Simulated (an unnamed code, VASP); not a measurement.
Cu3I in VASP and in the unnamed code

```xyz
4
Lattice="4.2910 0.0000 0.0000 0.0000 4.2910 0.0000 0.0000 0.0000 4.2910" Properties=species:S:1:pos:R:3 pbc="T T T"
Cu    0.0000    2.1455    2.1455
Cu    2.1455    0.0000    2.1455
Cu    2.1455    2.1455    0.0000
I     0.0000    0.0000    0.0000
```

Alike in both runs: task relaxation of cell and atoms; functional PBE; k mesh 4 × 4 × 4; occupations gaussian, width 0.1 eV; no spin polarisation.

|  | VASP | unnamed code |
| --- | --- | --- |
| version | VASP 6.6.1 | unnamed code |
| potentials or method | VASP PAW PBE potentials, release 64 (Cu, I) | scalar-relativistic, plane waves, PAW |
| plane-wave cutoff (eV) | 600 | 420 |
| valence electrons in the cell | 40 | 74 |

```csv
,VASP,unnamed code,unnamed code less VASP
"gap on the k mesh at the Fermi level, each at its own relaxed structure (eV)",0.12,0.12,+0.004
relaxed volume (Å³/atom),16.83,16.78,-0.044
relaxed length of the cell vector where the two differ most in proportion (Å),4.068,4.064,-0.0035
```

VASP's potentials hold 40 valence electrons a cell and the unnamed code's 74, so a difference there can come from the potentials and not from the codes.

Neither program's run includes spin-orbit coupling.

How long it took:

- unnamed code: 6.8 s of wall time on 1 thread of an Intel Xeon 6975P-C (Granite Rapids), started by `dft run input.yaml --threads 1 --pin off --max-ram 2560MiB --backend cpu --events-out ev --progress --plain --runs-dir out`.

Each time is that of a single run on a host shared with other jobs, which can slow it. The unnamed code's time covers its whole relaxation, of 5 steps. The unnamed code was a development build.
